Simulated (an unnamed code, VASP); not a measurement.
## One calculation of Pb, two programs

INCAR

```
SYSTEM = Pb
ALGO = Normal
EDIFF = 1E-6
ENCUT = 520
ISIF = 2
ISMEAR = -1
LASPH = .True.
LCHARG = .False.
LREAL = .False.
LWAVE = .False.
NBANDS = 13
NELM = 100
PREC = Accurate
SIGMA = 0.1
```

The input KPOINTS:

```
k-points
0
Gamma
  7 7 7
  0 0 0
```

POSCAR

```
Pb
1.0
    0.0000000000      2.4375492138      2.4375492138
    2.4375492138      0.0000000000      2.4375492138
    2.4375492138      2.4375492138      0.0000000000
Pb
1
Direct
    0.0000000000      0.0000000000      0.0000000000
```

Input for the unnamed code:

```yaml
crystal:
  lattice:
    - [0.0, 2.4375492138, 2.4375492138]
    - [2.4375492138, 0.0, 2.4375492138]
    - [2.4375492138, 2.4375492138, 0.0]
  atoms:
    - { symbol: Pb, position: [0.0, 0.0, 0.0] }
hamiltonian:
  xc: lda
  pseudopotentials:
    kind: paw
    paw:
      Pb: "pseudopotentials/Pb.paw"
basis:
  ecutwfc: 420
  fft_grid_basis: typed
kpoints:
  mp_grid: { grid: [7, 7, 7], shift: [0, 0, 0] }
magnetization:
  spin_polarized: false
scf:
  occupations: { method: fermi_dirac, width: 0.1 }
  lower_state_search: "off"
output:
  stress: true
```

Alike in both runs: task single point; functional LDA; k mesh 7 × 7 × 7; occupations fermi-dirac, width 0.1 eV; no spin polarisation.

|  | VASP | unnamed code |
| --- | --- | --- |
| version | VASP 6.6.1 | unnamed code |
| potentials or method | VASP PAW LDA potentials, release 64 (Pb_d), cutoff 520 eV | plane waves (420 eV) with PAW, scalar-relativistic |
| valence electrons in the cell | 14 | 14 |

The unnamed code gave:

| Property | Result |
| --- | --- |
| pressure (GPa) | 0.7 |

Problem. Estimate VASP's values.

Solution. Pressure (GPa): 0.8.

LDA's correlation is that of Perdew and Zunger in VASP and of Perdew and Wang (1992) in the unnamed code.

Neither program's run includes spin-orbit coupling.

How long it took:

|  | unnamed code | VASP |
| --- | --- | --- |
| wall time | 0.59 s | not given |
| run on | 2 threads | 1 core |
| processor | Arm Neoverse N1 | Intel Xeon 8259CL |
| launch command | `dft run input.yaml --threads 2 --pin off --max-ram 5120MiB --backend cpu --events-out ev --progress --plain --runs-dir out` | `mpirun -np 1 vasp_std > vasp.out` |

Each run was timed once on a host shared with other jobs, which can slow it. A time includes anything else that the run computed. The unnamed code was a development build. These times show the scale of the cost.
